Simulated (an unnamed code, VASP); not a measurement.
CdBi3O: VASP beside the unnamed code

File INCAR:

```
PREC = Accurate ; ENCUT = 600
EDIFF = 1E-7 ; ISMEAR = 0
SIGMA = 0.1 ; LREAL = F
LASPH = T ; NELM = 120
ALGO = Normal ; ISIF = 3
LWAVE = F ; LCHARG = F
GGA = PE ; IBRION = 2
NSW = 90 ; EDIFFG = -0.04
GGA_COMPAT = F ; NELMIN = 4
```

The input KPOINTS:

```
regular mesh
0
Gamma
  4 4 4
```

File POSCAR:

```
CdBi3O
1.0
    5.3100584500      0.0000000000      0.0000000000
    0.0000000000      5.3100584500      0.0000000000
    0.0000000000      0.0000000000      5.3100584500
Cd Bi O
1 3 1
Direct
    0.0000000000      0.0000000000      0.0000000000
    0.0000000000      0.5000000000      0.5000000000
    0.5000000000      0.0000000000      0.5000000000
    0.5000000000      0.5000000000      0.0000000000
    0.5000000000      0.5000000000      0.5000000000
```

Input for the unnamed code:

```yaml
crystal:
  lattice:
    - [5.31005845, 0.0, 0.0]
    - [0.0, 5.31005845, 0.0]
    - [0.0, 0.0, 5.31005845]
  atoms:
    - { symbol: Cd, position: [0.0, 0.0, 0.0] }
    - { symbol: Bi, position: [0.0, 0.5, 0.5] }
    - { symbol: Bi, position: [0.5, 0.0, 0.5] }
    - { symbol: Bi, position: [0.5, 0.5, 0.0] }
    - { symbol: O, position: [0.5, 0.5, 0.5] }
basis:
  ecutwfc: 420
kpoints:
  mp_grid: { grid: [4, 4, 4] }
hamiltonian:
  xc: pbe
scf:
  occupations: { method: gaussian, width: 0.1 }
  lower_state_search: "off"
output:
  forces: true
  stress: true
  eigenvalues: true
relax:
  adjacent_minimum: "off"
  f_tol: 0.04
  max_steps: 70
  cell: { stress_tol: 0.4 }
```

Alike in both runs: task relaxation of cell and atoms; functional PBE; k mesh 4 × 4 × 4; occupations gaussian, width 0.1 eV; no spin polarisation.

```csv
,VASP,unnamed code
version,VASP 6.6.1,unnamed code
potentials or method,"VASP PAW PBE potentials, release 64 (Cd, Bi_d, O), cutoff 600 eV","scalar-relativistic, plane waves, PAW"
valence electrons in the cell,63,71
```

The unnamed code gave:

| Property | Result |
| --- | --- |
| gap on the k mesh at the Fermi level, each at its own relaxed structure (eV) | none |
| relaxed volume (Å³/atom) | 25.14 |
| relaxed length of the cell vector where the two differ most in proportion (Å) | 5.010 |

**Question.** What did VASP give for the same quantities?

**Answer.** gap on the k mesh at the Fermi level, each at its own relaxed structure (eV): none; relaxed volume (Å³/atom): 25.09; relaxed length of the cell vector where the two differ most in proportion (Å): 5.006.

A gap of «none» marks a metal or a gap that the smearing closes. VASP's potentials hold 63 valence electrons a cell and the unnamed code's 71, so a difference there can come from the potentials and not from the codes.

Spin-orbit coupling is off throughout. Noted on VASP's run: the volume moved by over 15 %.

How long it took:

|  | VASP | unnamed code |
| --- | --- | --- |
| wall time | not given | 28 s |
| run on | 1 core | 1 thread |
| processor | Intel Xeon 8259CL | Intel Xeon at 2.7 GHz |
| launch command | `mpirun -np 1 vasp_std > vasp.out` | `dft run input.yaml --threads 1 --pin off --max-ram 2560MiB --backend cpu --events-out ev --progress --plain --runs-dir out` |

Each time is that of a single run on a host shared with other jobs, which can slow it. The unnamed code's time covers its whole relaxation, of 5 steps. The unnamed code was a development build. These times show the scale of the cost.
